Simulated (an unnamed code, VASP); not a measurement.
**Two plane-wave programs on SnO**

```
Sn O
1.0
     2.50000   -2.86000    0.00000
     2.50000    2.86000    0.00000
     0.00000    0.00000   11.12000
Sn O
4 4
Direct
  0.00000 0.00000 0.00000
  0.00000 0.00000 0.50000
  0.55900 0.44100 0.25400
  0.44100 0.55900 0.75400
  0.93000 0.43000 0.38000
  0.07000 0.57000 0.88000
  0.57000 0.07000 0.38000
  0.43000 0.93000 0.88000
```

Alike in both runs: task relaxation of the atoms; functional PBE; k mesh 5 × 5 × 2; occupations fermi-dirac, width 0.02 eV; no spin polarisation.

|  | VASP | unnamed code |
| --- | --- | --- |
| version | VASP 6.6.1 | unnamed code |
| potentials or method | VASP PAW PBE potentials, release 64 (Sn_d, O) | plane-wave PAW, scalar-relativistic |
| plane-wave cutoff (eV) | 520 | 420 |
| valence electrons in the cell | 80 | 80 |

VASP gave:

| Item | Value |
| --- | --- |
| gap on the k mesh at the Fermi level, each at its own relaxed structure (eV) | 1.08 |

Estimate the unnamed code's values.

gap on the k mesh at the Fermi level, each at its own relaxed structure (eV): 1.10.

The unnamed code's warnings: stress scf threshold loose.

Time and hardware:

- unnamed code: 41 s of wall time on 1 thread of an AMD EPYC 9R14 (Zen 4), started by `dft run input.yaml --threads 1 --pin off --max-ram 3072MiB --backend cpu --events-out ev --progress --plain --runs-dir out`.

Each time is that of a single run on a shared host, so it is rough. The unnamed code's time covers its whole relaxation, of 6 steps. The unnamed code was a development build.
